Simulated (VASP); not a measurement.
# CuO (Pm) in VASP: notebook

Runs on CuO. Level: PBE. Tasks: single point.

All numbers are computed with VASP 6.6.1; they aren't measurements. Logs are shortened: lines on timing, memory, paths and dates and some standing lists are left out, and cuts for length are marked.

## (1) The cell of the first run

Symmetry: Pm, No. 6, monoclinic system. The conventional cell has a = 2.949 Å, b = 5.151 Å, c = 2.949 Å, α = 90.00°, β = 90.16°, γ = 90.00°. Within 2.6 Å of Cu (site symmetry m) lie 4 O at 1.97 Å. Within 2.4 Å of Cu (site symmetry m) lie 4 O at 1.81 to 2.11 Å. O (site symmetry 1) has 4 Cu at 1.81 to 2.11 Å within 2.4 Å.

## (2) Single point, PBE (all Cu atoms moved -0.200 Å, as atom 1 along Cartesian [1 1 0])

INCAR reads:

```
PREC = Accurate ; ENCUT = 520
EDIFF = 1E-7 ; ISMEAR = 0
SIGMA = 0.15 ; LREAL = False
LASPH = True ; NELM = 60
ALGO = Fast ; ISIF = 2
LWAVE = False ; LCHARG = False
GGA = PE ; NBANDS = 25
```

KPOINTS reads:

```
regular mesh
0
Gamma
  16 16 10
```

POSCAR reads:

```
CuO
1.0
    2.0821496890     -2.0879424390      0.0000000000
    2.0821496890      2.0879424390      0.0000000000
    0.0000000000      0.0000000000      5.1512621043
Cu O
2 2
Direct
   -0.0000942192      0.4321733790      0.0000000000
    0.4999057808     -0.0678266210      0.5000000000
    0.5000000000      0.5000000000      0.2500000000
    0.5000000000      0.5000000000      0.7500000000
```

Potentials or basis: VASP PAW PBE potentials, release 64 (Cu, O).

Started as:

```sh
> cat potpaw_PBE.64/Cu/POTCAR potpaw_PBE.64/O/POTCAR > POTCAR
> mpirun -np 1 vasp_std > vasp.out
```

OUTCAR:

```text
PREC = Accurate
   ENCUT = 520
   EDIFF = 1E-7
   ISMEAR = 0
   LREAL = False
   LASPH = True
   NELM = 60
   ISIF = 2
   GGA = PE

 ion  position               nearest neighbor table
   1  1.000  0.432  0.000-   3 1.97   4 1.97   3 1.97   4 1.97
   2  0.500  0.932  0.500-   3 1.81   4 1.81   3 2.11   4 2.11
   3  0.500  0.500  0.250-   2 1.81   1 1.97   1 1.97   2 2.11
   4  0.500  0.500  0.750-   2 1.81   1 1.97   1 1.97   2 2.11

  LATTYP: Found a base centered orthorhombic cell.
 ALAT       =     4.1642993780
 B/A-ratio  =     1.0027821006
 C/A-ratio  =     1.2370057089

  Lattice vectors:

 A1 = (   2.0821496890,  -2.0879424390,   0.0000000000)
 A2 = (   2.0821496890,   2.0879424390,   0.0000000000)
 A3 = (   0.0000000000,   0.0000000000,   5.1512621043)

Analysis of symmetry for initial positions (statically):
=====================================================================
 Subroutine PRICEL returns:
 Original cell was already a primitive cell.

 Routine SETGRP: Setting up the symmetry group for a
 base centered orthorhombic supercell.

 Subroutine GETGRP returns: Found  2 space group operations
 (whereof  2 operations were pure point group operations)
 out of a pool of  8 trial point group operations.

The static configuration has the point symmetry C_1h.

Analysis of symmetry for dynamics (positions and initial velocities):
=====================================================================
 Subroutine PRICEL returns:
 Original cell was already a primitive cell.

 Routine SETGRP: Setting up the symmetry group for a
 base centered orthorhombic supercell.

 Subroutine GETGRP returns: Found  2 space group operations
 (whereof  2 operations were pure point group operations)
 out of a pool of  8 trial point group operations.

The dynamic configuration has the point symmetry C_1h.

 Subroutine INISYM returns: Found  2 space group operations
 (whereof  2 operations are pure point group operations),
 and found     1 'primitive' translations

----------------------------------------------------------------------------------------

                                     Primitive cell

  volume of cell :      44.7893

  direct lattice vectors                    reciprocal lattice vectors
     2.082149689 -2.087942439  0.000000000     0.240136433 -0.239470203  0.000000000
     2.082149689  2.087942439  0.000000000     0.240136433  0.239470203  0.000000000
     0.000000000  0.000000000  5.151262104     0.000000000  0.000000000  0.194127183

  length of vectors
     2.948703267  2.948703267  5.151262104     0.339133432  0.339133432  0.194127183

  position of ions in fractional coordinates (direct lattice)
     0.999905781  0.432173379  0.000000000
     0.499905781  0.932173379  0.500000000
     0.500000000  0.500000000  0.250000000
     0.500000000  0.500000000  0.750000000

  ion indices of the primitive-cell ions
   primitive index   ion index
                 1           1
                 2           2
                 3           3
                 4           4

----------------------------------------------------------------------------------------

 KPOINTS: regular mesh

Automatic generation of k-mesh.
 Grid dimensions read from file:
 generate k-points for:   16   16   10

 Generating k-lattice:

  Cartesian coordinates                     Fractional coordinates (reciprocal lattice)
     0.015008527 -0.014966888  0.000000000     0.062500000 -0.000000000  0.000000000
     0.015008527  0.014966888  0.000000000    -0.000000000  0.062500000  0.000000000
     0.000000000  0.000000000  0.019412718     0.000000000  0.000000000  0.100000000

  Length of vectors
     0.021195840  0.021195840  0.019412718

  Shift w.r.t. Gamma in fractional coordinates (k-lattice)
     0.000000000  0.000000000  0.000000000

 Subroutine IBZKPT returns following result:
 ===========================================

 Found    780 irreducible k-points:

 Following reciprocal coordinates:
            Coordinates               Weight
  0.000000  0.000000  0.000000      1.000000
  0.062500 -0.000000  0.000000      2.000000
 -0.000000  0.062500  0.000000      2.000000
  0.125000 -0.000000  0.000000      2.000000
 -0.000000  0.125000  0.000000      2.000000
  0.187500 -0.000000  0.000000      2.000000
[... 16 lines left out ...]
  0.250000  0.062500  0.000000      2.000000
  0.062500  0.250000  0.000000      2.000000
 [... further k-points ...]
   k-points           NKPTS =    780   k-points in BZ     NKDIM =    780   number of bands    NBANDS=     25
   number of dos      NEDOS =    301   number of ions     NIONS =      4
   total plane-waves  NPLWV =  23040
   dimension x,y,z NGX =    24 NGY =   24 NGZ =   40
   dimension x,y,z NGXF=    48 NGYF=   48 NGZF=   80
   ions per type =               2   2
   NGX,Y,Z   is equivalent  to a cutoff of  13.53, 13.53, 12.91 a.u.
   NGXF,Y,Z  is equivalent  to a cutoff of  27.06, 27.06, 25.82 a.u.
 SYSTEM =  unknown system
   PREC   = accura    normal or accurate (medium, high low for compatibility)
   ISTART =      0    job   : 0-new  1-cont  2-samecut
   ICHARG =      2    charge: 1-file 2-atom 10-const
   ISPIN  =      1    spin polarized calculation?
   LNONCOLLINEAR =      F non collinear calculations
   LSORBIT =      F    spin-orbit coupling
   LASPH  =      T    aspherical Exc in radial PAW
   ENCUT  =  520.0 eV  38.22 Ry    6.18 a.u.   5.48  5.48  9.58*2*pi/ulx,y,z
   NELM   =     60;   NELMIN=  2; NELMDL= -5     # of ELM steps
   EDIFF  = 0.1E-06   stopping-criterion for ELM
   LREAL  =      F    real-space projection
   EDIFFG = 0.1E-05   stopping-criterion for IOM
   NSW    =      0    number of steps for IOM
   IBRION =     -1    ionic relax: 0-MD 1-quasi-New 2-CG
   NFREE  =      0    steps in history (QN), initial steepest desc. (CG)
   ISIF   =      2    stress and relaxation
   ISYM   =      2    0-nonsym 1-usesym 2-fastsym
   POTIM  = 0.5000    time-step for ionic-motion
   TEBEG  =    0.0;   TEEND  =   0.0 temperature during run
   PSTRESS=    0.0 pullay stress
   NELECT =      34.0000    total number of electrons
   NUPDOWN=      -1.0000    fix difference up-down
   EMIN   =  10.00;   EMAX   =-10.00  energy-range for DOS
   EFERMI =   0.00;   METHOD = LEGACY
   ISMEAR =     0;   SIGMA  =   0.15  broadening in eV -4-tet -1-fermi 0-gaus
   EFERMI_NEDOS =   21; number of points for ismear=-14 and -15
   IALGO  =     68    algorithm
   IMIX   =      4    mixing-type and parameters
     AMIX     =   0.40;   BMIX     =  1.00
     AMIX_MAG =   1.60;   BMIX_MAG =  1.00
  volume/ion in A,a.u.               =      11.20        75.56
  Fermi-wavevector in a.u.,A,eV,Ry     =   1.493401  2.822119 30.344346  2.230246
  Thomas-Fermi vector in A             =   2.605806
   LORBIT       =      0    0 simple, 1 ext, 2 COOP (PROOUT), +10 PAW based schemes
   GGA     = PE    functional components
   LHFCALC =     F    Hartree Fock is set to
   AEXX    =    0.0000 exact exchange contribution
   IVDW    =     0    specifies the selected vdW correction
   LEPSILON=     F    determine dielectric tensor
   LRPA    =     F    only Hartree local field effects (RPA)
 non-spin polarized calculation
 RMM-DIIS sequential band-by-band and
 Gauss-broadening in eV      SIGMA  =   0.15
  energy-cutoff  :      520.00
  volume of cell :       44.79
 maximum number of plane-waves:      1236
 NGX is ok and might be reduce to    24

 number of electron      34.0000001 magnetization

 Free energy of the ion-electron system (eV)
  ---------------------------------------------------
  ext. energy  EPLUGINS =         0.00000000
  ---------------------------------------------------
  free energy    TOTEN  =       -19.37254702 eV

  energy without entropy =      -19.34979265  energy(sigma->0) =      -19.36116984

 E-fermi :   4.7073     XC(G=0): -11.2555

 val. band max:        4.7064857431   @ k =   0.5000   0.3125   0.4000
 cond. band min:       4.7078300198   @ k =   0.0625  -0.0000   0.5000
 fundamental gap:      0.0013442766
 Fermi energy:         4.7073446208

 k-point     1 :       0.0000    0.0000    0.0000
  band No.  band energies     occupation
      1     -14.9502      2.00000
      2     -13.6935      2.00000
      3      -3.2208      2.00000
      4      -0.7363      2.00000
      5      -0.5289      2.00000
      6       0.5036      2.00000
[... 17 lines left out ...]
     24      19.5779      0.00000
     25      19.7383      0.00000

 k-point     2 :       0.0625   -0.0000    0.0000
  band No.  band energies     occupation
      1     -14.9308      2.00000
      2     -13.6869      2.00000
      3      -3.1862      2.00000
      4      -0.7696      2.00000
      5      -0.5107      2.00000
      6       0.5088      2.00000
[... 17 lines left out ...]
     24      19.6538      0.00000
     25      19.7325      0.00000

 k-point     3 :      -0.0000    0.0625    0.0000
  band No.  band energies     occupation
      1     -14.9304      2.00000
      2     -13.6875      2.00000
      3      -3.1861      2.00000
      4      -0.7495      2.00000
      5      -0.5179      2.00000
      6       0.3579      2.00000
[... 17 lines left out ...]
     24      19.3147      0.00000
     25      19.7605      0.00000

 k-point     4 :       0.1250   -0.0000    0.0000
  band No.  band energies     occupation
      1     -14.8744      2.00000
      2     -13.6679      2.00000
      3      -3.0861      2.00000
      4      -0.8425      2.00000
      5      -0.4787      2.00000
      6       0.2265      2.00000
[... 17 lines left out ...]
     24      19.2996      0.00000
     25      19.7114      0.00000

 k-point     5 :      -0.0000    0.1250    0.0000
  band No.  band energies     occupation
      1     -14.8730      2.00000
      2     -13.6702      2.00000
      3      -3.0859      2.00000
      4      -0.7824      2.00000
      5      -0.4863      2.00000
      6      -0.0158      2.00000
[... 17 lines left out ...]
     24      19.4837      0.00000
     25      19.8984      0.00000

 k-point     6 :       0.1875   -0.0000    0.0000
  band No.  band energies     occupation
      1     -14.7879      2.00000
      2     -13.6394      2.00000
      3      -2.9317      2.00000
      4      -0.9206      2.00000
      5      -0.4575      2.00000
      6      -0.3509      2.00000
[... 17 lines left out ...]
     24      19.3227      0.00000
     25      19.6331      0.00000
[... 393 lines left out ...]
 k-point    21 :       0.1875    0.0625    0.0000
  band No.  band energies     occupation
      1     -14.7684      2.00000
      2     -13.6337      2.00000
      3      -2.8966      2.00000
      4      -0.9236      2.00000
      5      -0.4529      2.00000
      6      -0.3531      2.00000
[... 17 lines left out ...]
     24      18.6652      0.00000
     25      19.6970      0.00000

 k-point    22 :       0.0625    0.1875    0.0000
  band No.  band energies     occupation
      1     -14.7658      2.00000
      2     -13.6380      2.00000
      3      -2.8982      2.00000
      4      -0.8371      2.00000
      5      -0.5066      2.00000
      6      -0.4311      2.00000
[... 17 lines left out ...]
     24      18.8722      0.00000
     25      19.8579      0.00000

 k-point    23 :       0.2500    0.0625    0.0000
  band No.  band energies     occupation
      1     -14.6637      2.00000
      2     -13.6000      2.00000
      3      -2.7069      2.00000
      4      -0.9817      2.00000
      5      -0.9199      2.00000
      6      -0.4560      2.00000
[... 17 lines left out ...]
     24      18.7925      0.00000
     25      19.4383      0.00000

 k-point    24 :       0.0625    0.2500    0.0000
  band No.  band energies     occupation
      1     -14.6591      2.00000
      2     -13.6074      2.00000
      3      -2.7166      2.00000
      4      -1.0203      2.00000
      5      -0.8530      2.00000
      6      -0.3741      2.00000
[... 17 lines left out ...]
     24      18.8724      0.00000
     25      19.4859      0.00000

 [... further k-points ...]

------------------------ aborting loop because EDIFF is reached ----------------------------------------

  FORCE on cell =-STRESS in cart. coord.  units (eV):
  Direction    XX          YY          ZZ          XY          YZ          ZX
  --------------------------------------------------------------------------------------
  -------------------------------------------------------------------------------------
  Total        0.6118183      0.6075300      1.7935711      0.5615529      0.0000000      0.0000000
  in kB       21.8856233     21.7322241     64.1586273     20.0875590      0.0000000      0.0000000
  external PRESSURE =      35.9254916 kB  Pullay stress =       0.0000000 kB

 VOLUME and BASIS-vectors are now :
 -----------------------------------------------------------------------------
  energy-cutoff  :      520.00
  volume of cell :       44.79
      direct lattice vectors                 reciprocal lattice vectors
     2.082149689 -2.087942439  0.000000000     0.240136433 -0.239470203  0.000000000
     2.082149689  2.087942439  0.000000000     0.240136433  0.239470203  0.000000000
     0.000000000  0.000000000  5.151262104     0.000000000  0.000000000  0.194127183

 POSITION                                       TOTAL-FORCE (eV/Angst)
 -----------------------------------------------------------------------------------
      2.98180     -1.18539      0.00000         0.598487      0.601652      0.000000
      2.98180      0.90255      2.57563         2.074522      2.078271      0.000000
      2.08215      0.00000      1.28782        -1.336505     -1.339961     -0.691905
      2.08215      0.00000      3.86345        -1.336505     -1.339961      0.691905
 -----------------------------------------------------------------------------------
    total drift:                                0.001832      0.001807     -0.000028

  FREE ENERGIE OF THE ION-ELECTRON SYSTEM (eV)
  ---------------------------------------------------
  free  energy   TOTEN  =       -19.3725470241 eV

  energy  without entropy=      -19.3497926510  energy(sigma->0) =      -19.36116984
```

It took 24 min on 1 thread of Oxide Virtual Turin-like, shared host; peak memory 0.71 GiB.

What came out:

| Item | Value |
| --- | --- |
| Free energy | -19.3725 eV |
| Pressure | 3.6 GPa |
| Largest force | 2.936 eV/Å |
| Band gap on the k mesh | zero (bands 17 and 18 overlap by 0.94 eV) |

Forces on the atoms (eV/Å):
```
Cu   0.598  0.602  0.000
Cu   2.075  2.078  0.000
O   -1.337 -1.340 -0.692
O   -1.337 -1.340  0.692
```

Levels at points of the mesh, in eV from the Fermi level:
| k point | band 14 | band 15 | band 16 | band 17 | band 18 | band 19 | band 20 | band 21 |
| --- | --- | --- | --- | --- | --- | --- | --- | --- |
| (0.00, 0.00, 0.00) | -2.06 | -1.70 | -1.69 | 0.51 | 0.68 | 1.36 | 6.26 | 7.14 |
| (0.50, 0.00, 0.00) | -1.73 | -1.66 | -1.04 | -0.29 | 0.86 | 3.81 | 5.84 | 6.37 |
| (0.00, 0.50, 0.00) | -1.75 | -1.49 | -1.36 | 0.35 | 0.50 | 3.81 | 5.78 | 6.54 |
| (0.50, 0.50, 0.00) | -2.23 | -1.60 | -1.20 | -1.17 | 1.20 | 2.30 | 7.23 | 9.59 |
| (0.00, 0.00, 0.50) | -2.13 | -1.38 | -1.06 | 0.11 | 0.13 | 3.37 | 3.39 | 11.60 |
| (0.50, 0.00, 0.50) | -1.97 | -1.86 | -1.68 | -0.20 | 0.50 | 4.44 | 5.82 | 8.38 |
| (0.00, 0.50, 0.50) | -2.01 | -1.84 | -1.72 | -0.11 | 0.63 | 4.44 | 5.78 | 8.41 |
| (0.50, 0.50, 0.50) | -1.74 | -1.45 | -1.31 | -0.44 | -0.40 | 4.08 | 4.10 | 10.15 |

Caveat: the cell differs from its parent crystal (all Cu atoms moved -0.200 Å, as atom 1 along Cartesian [1 1 0]); the cell stands under pressure; semilocal functionals often make such compounds metallic where correlation or magnetic order opens a gap, which also shifts bond lengths; forces of over 1 eV/Å act on the atoms, so gaps and moduli don't describe the material at rest.

[end of part 1 of 2]
